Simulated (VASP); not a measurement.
Input of a VASP 6.6.1 run:

File INCAR:

```
PREC     = Accurate       # precision mode
ENCUT    = 400            # plane-wave cutoff, eV
EDIFF    = 1E-6           # SCF threshold, eV
ISMEAR   = 0              # smearing method
SIGMA    = 0.02           # smearing width, eV
LREAL    = F              # projectors in reciprocal space
LASPH    = T              # aspherical terms in the spheres
NELM     = 120            # most SCF steps
ALGO     = Normal         # electronic algorithm
ISIF     = 2              # what is computed and relaxed
LWAVE    = F              # write WAVECAR
LCHARG   = F              # write CHGCAR
LDIPOL   = T            
IDIPOL   = 3            
DIPOL    = 0.5 0.5 0.500
GGA      = PE             # functional
IVDW     = 12             # dispersion correction
NBANDS   = 17             # bands
GGA_COMPAT= F            
NELMDL   = -8
```

File KPOINTS:

```
regular mesh
0
Gamma
  9 9 1
```

POSCAR

```
BiSb
1.0
    4.2700000000      0.0000000000      0.0000000000
   -2.1350000000      3.6979284742      0.0000000000
    0.0000000000      0.0000000000     28.0000000000
Sb Bi
1 1
Direct
    0.3333333333      0.6666666667      0.5325000000
    0.6666666667      0.3333333333      0.4675000000
```

Potentials or basis: VASP PAW PBE potentials, release 64 (Sb, Bi_d).

The run is started by

```console
$ cat potpaw_PBE.64/Sb/POTCAR potpaw_PBE.64/Bi_d/POTCAR > POTCAR
$ mpirun -np 1 vasp_std > vasp.out
```

(1) What does it give for the largest force?

(2) Predict the dispersion energy per atom.

(3) Predict the band gap on the k mesh.

## Answers

(1) 1.117 eV/Å.

(2) -0.218 eV.

(3) 0.80 eV (least direct gap 0.85 eV).

Caveat: spin-orbit coupling is left out, which moves the levels of the heavy elements.

Cost: the PBE+D3(BJ) single point behind this (2 atoms in its input) took 2 min of wall time on one MPI rank of Intel Xeon 8481C. The host was shared with other jobs, which can slow a run.
